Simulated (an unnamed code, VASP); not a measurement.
## One calculation of ReF2, two programs

```
F Re
1.0
     4.64958    0.00000    0.00000
     0.00000    4.64958    0.00000
     0.00000    0.00000    3.53555
F Re
4 2
Direct
  0.31790 0.31790 0.00000
  0.18210 0.81790 0.50000
  0.68210 0.68210 0.00000
  0.81790 0.18210 0.50000
  0.00000 0.00000 0.00000
  0.50000 0.50000 0.50000
```

Alike in both runs: functional r2SCAN; k mesh 4 × 4 × 6; no spin polarisation.

The unnamed code relaxed the structure, and its values are those at the end. VASP's run is a single point on that final structure, the one shown.

|  | VASP | unnamed code |
| --- | --- | --- |
| version | VASP 6.6.1 | unnamed code |
| potentials or method | VASP PAW PBE potentials, release 64 (F, Re) | PAW plane waves |
| plane-wave cutoff (eV) | 520 | 500 |
| occupations | fermi-dirac, width 0.1 eV | fermi-dirac |
| valence electrons in the cell | 42 | 58 |

VASP gave:

| Property | Result |
| --- | --- |
| gap on the k mesh at the Fermi level (eV) | none |
| pressure (GPa) | 1.3 |

What did the unnamed code give for the same quantities?

gap on the k mesh at the Fermi level (eV): none; pressure (GPa): 0.0.

VASP's potentials were made for PBE, not for r2SCAN. A gap of «none» marks a metal or a gap that the smearing closes. VASP's potentials hold 42 valence electrons a cell and the unnamed code's 58, so a difference there can come from the potentials and not from the codes.

Spin-orbit coupling is off throughout.
